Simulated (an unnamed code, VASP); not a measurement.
# Ti6H in VASP and in the unnamed code

```
Ti H
1.0
     2.83217    0.00000    0.00000
     0.00000    4.57954    0.00000
     0.00000    0.00000   23.55109
Ti H
6 1
Direct
  0.50000 0.00000 0.16984
  0.00000 0.50000 0.22598
  0.50000 0.00000 0.28211
  0.50000 0.50000 0.33949
  0.00000 0.00000 0.39402
  0.50000 0.50000 0.44801
  0.75000 0.75000 0.60384
```

Alike in both runs: task single point; functional PBE; k mesh 9 × 6 × 1; occupations gaussian, width 0.1 eV; no spin polarisation.

|  | VASP | unnamed code |
| --- | --- | --- |
| version | VASP 6.6.1 | unnamed code |
| potentials or method | VASP PAW PBE potentials, release 64 (Ti_sv, H) | scalar-relativistic, plane waves, PAW |
| plane-wave cutoff (eV) | 520 | 420 |
| valence electrons in the cell | 73 | 73 |

```tsv
	VASP	unnamed code	unnamed code less VASP
gap on the k mesh at the Fermi level (eV)	none	none	-
rms of the force components (eV/Å)	0.174	0.173	-0.0003
```

Atom by atom the forces differ by 0.004 eV/Å (rms over components). A gap of «none» marks a metal or a gap that the smearing closes. The functional is the same, so the differences come from potentials, cutoffs and numerics.

Time and hardware:

|  | VASP | unnamed code |
| --- | --- | --- |
| wall time | not given | 32 s |
| run on | 1 core | 1 thread |
| processor | Intel Xeon 6975P-C (Granite Rapids) | Arm Neoverse V2 |
| launch command | `mpirun -np 1 vasp_std > vasp.out` | `dft run input.yaml --threads 1 --pin off --max-ram 3072MiB --backend cpu --events-out ev --progress --plain --runs-dir out` |

Each time is that of a single run on a shared host, so it is rough. A time includes anything else that the run computed. The unnamed code was a development build.
